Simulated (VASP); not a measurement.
Write the native input for VASP 6.6.1 that does the following.

- Task: single point
- Functional: PBE
- Potentials or basis: VASP PAW PBE potentials, release 64 (P)
- Cutoff: 520 eV
- k mesh: 22 × 22 × 22
- Occupations: gaussian, width 0.1 eV
- Spin: no spin polarisation
- Dipole correction: no
- Further INCAR settings: ALGO = Normal; EDIFF = 1e-06; NBANDS = 8

The structure of P lies in POSCAR:

```
P
1.0
    2.4197676290      0.0000000000      0.0000000000
    0.0000000000      2.4197676290      0.0000000000
    0.0000000000      0.0000000000      2.4197676290
P
1
Direct
    0.0000000000      0.0000000000      0.0000000000
```

This isn't the form of P at room conditions, which is orthorhombic.

These files were run (other wordings do the same):

INCAR

```
SYSTEM = P
  PREC = Accurate
  ENCUT = 520
  EDIFF = 1E-6
  ISMEAR = 0
  SIGMA = 0.1
  LREAL = .FALSE.
  LASPH = .TRUE.
  NELM = 80
  ALGO = Normal
  ISIF = 2
  LWAVE = .FALSE.
  LCHARG = .FALSE.
  GGA = PE
  NBANDS = 8
```

KPOINTS

```
Automatic mesh
0
G
  22 22 22
  0 0 0
```

Potentials or basis: VASP PAW PBE potentials, release 64 (P).

Launch:

```sh
$ cat potpaw_PBE.64/P/POTCAR > POTCAR
$ mpirun -np 1 vasp_std > vasp.out
```

It gave:

| Property | Result |
| --- | --- |
| Pressure | 3.6 GPa |
| Band gap on the k mesh | zero (an odd number of electrons rules out a gap without spin polarisation) |

Caveat: the cell stands under pressure; an odd number of electrons without spin polarisation forces a metal; a magnetic or distorted state may lie lower.

Wall time 10 s on 1 thread of AMD EPYC 9R45 96-Core Processor (Zen 5), on a shared host, peak memory 0.11 GiB.
